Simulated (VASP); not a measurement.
# ZnO (P6_3mc) in VASP: notebook

The runs below take ZnO through single point, with PBE.

Program: VASP 6.6.1. These are calculated values, not measurements. Logs are shortened: lines on timing, memory, paths and dates and some standing lists are left out, and cuts for length are marked.

## Step 1: The cell of the first run

The structure is hexagonal, space group P6_3mc (No. 186). The conventional cell has a = 3.219 Å, b = 3.219 Å, c = 5.149 Å, α = 90.00°, β = 90.00°, γ = 120.00°. Zn (site symmetry 3m) has 4 O at 1.96 Å within 2.6 Å. Within 2.6 Å of O (site symmetry 3m) lie 4 Zn at 1.96 Å.

## Step 2: Single point, PBE

Contents of INCAR:

```
SYSTEM = ZnO
  PREC = Accurate
  ENCUT = 600
  EDIFF = 1E-6
  ISMEAR = 1
  SIGMA = 0.128
  LREAL = .False.
  LASPH = .True.
  NELM = 120
  ALGO = Normal
  ISIF = 2
  LWAVE = .False.
  LCHARG = .False.
  GGA = PE
  NBANDS = 26
  GGA_COMPAT = .False.
```

Contents of KPOINTS:

```
regular mesh
0
Gamma
  8 8 5
  0 0 0
```

Contents of POSCAR:

```
ZnO
1.0
    3.2190018300      0.0000000000      0.0000000000
   -1.6095009100      2.7877373600      0.0000000000
    0.0000000000      0.0000000000      5.1489000000
Zn O
2 2
Direct
    0.3333333300      0.6666666700      0.0000000000
    0.6666666700      0.3333333300      0.5000000000
    0.3333333300      0.6666666700      0.3816000000
    0.6666666700      0.3333333300      0.8816000000
```

Potentials or basis: VASP PAW PBE potentials, release 64 (Zn, O).

The run is started by

```sh
$ cat potpaw_PBE.64/Zn/POTCAR potpaw_PBE.64/O/POTCAR > POTCAR
$ mpirun -np 1 vasp_std > vasp.out
```

OUTCAR:

```text
SYSTEM = ZnO
   PREC = Accurate
   ENCUT = 600
   EDIFF = 1E-6
   ISMEAR = 1
   LREAL = .False.
   LASPH = .True.
   NELM = 120
   ISIF = 2
   GGA = PE

 ion  position               nearest neighbor table
   1  0.333  0.667  0.000-   4 1.96   4 1.96   4 1.96   3 1.96
   2  0.667  0.333  0.500-   3 1.96   3 1.96   3 1.96   4 1.96
   3  0.333  0.667  0.382-   2 1.96   2 1.96   2 1.96   1 1.96
   4  0.667  0.333  0.882-   1 1.96   1 1.96   1 1.96   2 1.96

  LATTYP: Found a hexagonal cell.
 ALAT       =     3.2190018300
 C/A-ratio  =     1.5995331074

  Lattice vectors:

 A1 = (   3.2190018300,   0.0000000000,   0.0000000000)
 A2 = (  -1.6095009100,   2.7877373600,   0.0000000000)
 A3 = (   0.0000000000,   0.0000000000,   5.1489000000)

Analysis of symmetry for initial positions (statically):
=====================================================================
 Subroutine PRICEL returns:
 Original cell was already a primitive cell.

 Routine SETGRP: Setting up the symmetry group for a
 hexagonal supercell.

 Subroutine GETGRP returns: Found 12 space group operations
 (whereof  6 operations were pure point group operations)
 out of a pool of 24 trial point group operations.

The static configuration has the point symmetry C_3v.
 The point group associated with its full space group is C_6v.

Analysis of symmetry for dynamics (positions and initial velocities):
=====================================================================
 Subroutine PRICEL returns:
 Original cell was already a primitive cell.

 Routine SETGRP: Setting up the symmetry group for a
 hexagonal supercell.

 Subroutine GETGRP returns: Found 12 space group operations
 (whereof  6 operations were pure point group operations)
 out of a pool of 24 trial point group operations.

The dynamic configuration has the point symmetry C_3v.
 The point group associated with its full space group is C_6v.

 Subroutine INISYM returns: Found 12 space group operations
 (whereof  6 operations are pure point group operations),
 and found     1 'primitive' translations

----------------------------------------------------------------------------------------

                                     Primitive cell

[... 90 lines left out ...]
   LSORBIT =      F    spin-orbit coupling
   LASPH  =      T    aspherical Exc in radial PAW
   ENCUT  =  600.0 eV  44.10 Ry    6.64 a.u.   6.43  6.43 10.28*2*pi/ulx,y,z
   NELM   =    120;   NELMIN=  2; NELMDL= -5     # of ELM steps
   EDIFF  = 0.1E-05   stopping-criterion for ELM
   LREAL  =      F    real-space projection
   EDIFFG = 0.1E-04   stopping-criterion for IOM
   NSW    =      0    number of steps for IOM
   IBRION =     -1    ionic relax: 0-MD 1-quasi-New 2-CG
   NFREE  =      0    steps in history (QN), initial steepest desc. (CG)
   ISIF   =      2    stress and relaxation
   ISYM   =      2    0-nonsym 1-usesym 2-fastsym
   POTIM  = 0.5000    time-step for ionic-motion
   TEBEG  =    0.0;   TEEND  =   0.0 temperature during run
   PSTRESS=    0.0 pullay stress
   NELECT =      36.0000    total number of electrons
   NUPDOWN=      -1.0000    fix difference up-down
   EMIN   =  10.00;   EMAX   =-10.00  energy-range for DOS
   EFERMI =   0.00;   METHOD = LEGACY
   ISMEAR =     1;   SIGMA  =   0.13  broadening in eV -4-tet -1-fermi 0-gaus
   EFERMI_NEDOS =   21; number of points for ismear=-14 and -15
   IALGO  =     38    algorithm
   IMIX   =      4    mixing-type and parameters
     AMIX     =   0.40;   BMIX     =  1.00
     AMIX_MAG =   1.60;   BMIX_MAG =  1.00
  volume/ion in A,a.u.               =      11.55        77.95
  Fermi-wavevector in a.u.,A,eV,Ry     =   1.506421  2.846724 30.875776  2.269306
  Thomas-Fermi vector in A             =   2.617141
   LORBIT       =      0    0 simple, 1 ext, 2 COOP (PROOUT), +10 PAW based schemes
   GGA     = PE    functional components
   LHFCALC =     F    Hartree Fock is set to
   AEXX    =    0.0000 exact exchange contribution
   IVDW    =     0    specifies the selected vdW correction
   LEPSILON=     F    determine dielectric tensor
   LRPA    =     F    only Hartree local field effects (RPA)
 non-spin polarized calculation
 Methfessel and Paxton  Order N= 1 SIGMA  =   0.13
  energy-cutoff  :      600.00
  volume of cell :       46.20
 maximum number of plane-waves:      1562
 NGX is ok and might be reduce to    28

 number of electron      35.9999993 magnetization

 Free energy of the ion-electron system (eV)
  ---------------------------------------------------
  ext. energy  EPLUGINS =         0.00000000
  ---------------------------------------------------
  free energy    TOTEN  =       -17.75268925 eV

  energy without entropy =      -17.75336060  energy(sigma->0) =      -17.75291303

 E-fermi :   1.5181     XC(G=0): -11.0705

 val. band max:        1.4782247621   @ k =   0.0000   0.0000   0.0000
 cond. band min:       2.3129689707   @ k =   0.0000   0.0000   0.0000
 fundamental gap:      0.8347442086
 Fermi energy:         1.5180894866

 k-point     1 :       0.0000    0.0000    0.0000
  band No.  band energies     occupation
      1     -16.8591      2.00000
      2     -16.0807      2.00000
      3      -4.3748      2.00000
      4      -4.3748      2.00000
      5      -4.3673      2.00000
      6      -4.2897      2.00000
[... 685 lines left out ...]
     25      15.2154      0.00000
     26      15.4650      0.00000

 [... further k-points ...]

------------------------ aborting loop because EDIFF is reached ----------------------------------------

  FORCE on cell =-STRESS in cart. coord.  units (eV):
  Direction    XX          YY          ZZ          XY          YZ          ZX
  --------------------------------------------------------------------------------------
  -------------------------------------------------------------------------------------
  Total        3.0068554      3.0068554      3.2237732      0.0000000     -0.0000000      0.0000000
  in kB      104.2642915    104.2642915    111.7860272      0.0000002     -0.0000000      0.0000000
  external PRESSURE =     106.7715367 kB  Pullay stress =       0.0000000 kB

 VOLUME and BASIS-vectors are now :
 -----------------------------------------------------------------------------
  energy-cutoff  :      600.00
  volume of cell :       46.20
      direct lattice vectors                 reciprocal lattice vectors
     3.219001830  0.000000000  0.000000000     0.310655306  0.179356924  0.000000000
    -1.609500910  2.787737360  0.000000000     0.000000000  0.358713850  0.000000000
     0.000000000  0.000000000  5.148900000     0.000000000  0.000000000  0.194216240

 POSITION                                       TOTAL-FORCE (eV/Angst)
 -----------------------------------------------------------------------------------
     -0.00000      1.85849      0.00000        -0.000000     -0.000000     -0.000524
      1.60950      0.92925      2.57445         0.000000      0.000000     -0.000524
     -0.00000      1.85849      1.96482        -0.000000     -0.000000      0.000524
      1.60950      0.92925      4.53927         0.000000      0.000000      0.000524
 -----------------------------------------------------------------------------------
    total drift:                               -0.000016      0.000009     -0.000852

  FREE ENERGIE OF THE ION-ELECTRON SYSTEM (eV)
  ---------------------------------------------------
  free  energy   TOTEN  =       -17.7526892452 eV

  energy  without entropy=      -17.7533605981  energy(sigma->0) =      -17.75291303
```

stdout:

```text
POSCAR found type information on POSCAR ZnO
 POSCAR found :  2 types and       4 ions
 scaLAPACK will be used
 LDA part: xc-table for (Slater+PW92), standard interpolation
 POSCAR, INCAR and KPOINTS ok, starting setup
 FFT: planning ... GRIDC
 FFT: planning ... GRID_SOFT
 FFT: planning ... GRID
 WAVECAR not read
 entering main loop
```

Run time: 41 s. Hardware: 1 thread of Intel Xeon (Emerald Rapids), shared host; peak memory 0.19 GiB.

Results:

* Free energy: -17.7527 eV
* Pressure: 10.7 GPa
* Band gap on the k mesh: 0.83 eV

Stress tensor (GPa, compression positive):
```
10.43  0.00  0.00
 0.00 10.43  0.00
 0.00  0.00 11.18
```

Levels at points of the mesh, in eV from the valence-band top:
```
           k point  band 15  band 16  band 17  band 18  band 19  band 20  band 21  band 22
(0.00, 0.00, 0.00)    -0.83    -0.10     0.00     0.00     0.83     5.30     8.36    12.98
(0.50, 0.00, 0.00)    -2.90    -2.38    -1.32    -0.90     5.90     6.90     7.68     8.67
```

Caveat: the cell stands under pressure. A hybrid or GW would open this gap; PBE tends to underestimate it.

## Step 3: Single point, PBE

Contents of INCAR:

```
PREC = Accurate
ENCUT = 600
EDIFF = 1E-6
ISMEAR = -1
SIGMA = 0.03
LREAL = False
LASPH = True
NELM = 120
ALGO = Normal
ISIF = 2
LWAVE = False
LCHARG = True
GGA = PE
LELF = True
LVHAR = True
NBANDS = 26
GGA_COMPAT = False
```

Contents of KPOINTS:

```
regular mesh
0
Gamma
  8 8 5
```

POSCAR is that of step 2.

Potentials or basis: VASP PAW PBE potentials, release 64 (Zn, O).

The run is started by

```sh
$ cat potpaw_PBE.64/Zn/POTCAR potpaw_PBE.64/O/POTCAR > POTCAR
$ mpirun -np 1 vasp_std > vasp.out
```

It took 44 s on 1 thread of Intel Xeon (Emerald Rapids), shared host; peak memory 0.19 GiB.

The run converged. Its results:

```yaml
Free_energy: -17.7529 eV
Pressure: 10.7 GPa
Band_gap_on_the_k_mesh: 0.83 eV
```

Stress tensor (GPa, compression positive):
```
10.43  0.00  0.00
 0.00 10.43  0.00
 0.00  0.00 11.18
```

Levels at points of the mesh, in eV from the valence-band top:
| k point | band 16 | band 17 | band 18 | band 19 | band 20 | band 21 |
| --- | --- | --- | --- | --- | --- | --- |
| (0.00, 0.00, 0.00) | -0.10 | 0.00 | 0.00 | 0.83 | 5.30 | 8.36 |
| (0.50, 0.00, 0.00) | -2.38 | -1.32 | -0.90 | 5.90 | 6.90 | 7.68 |

Caveat: the cell stands under pressure.
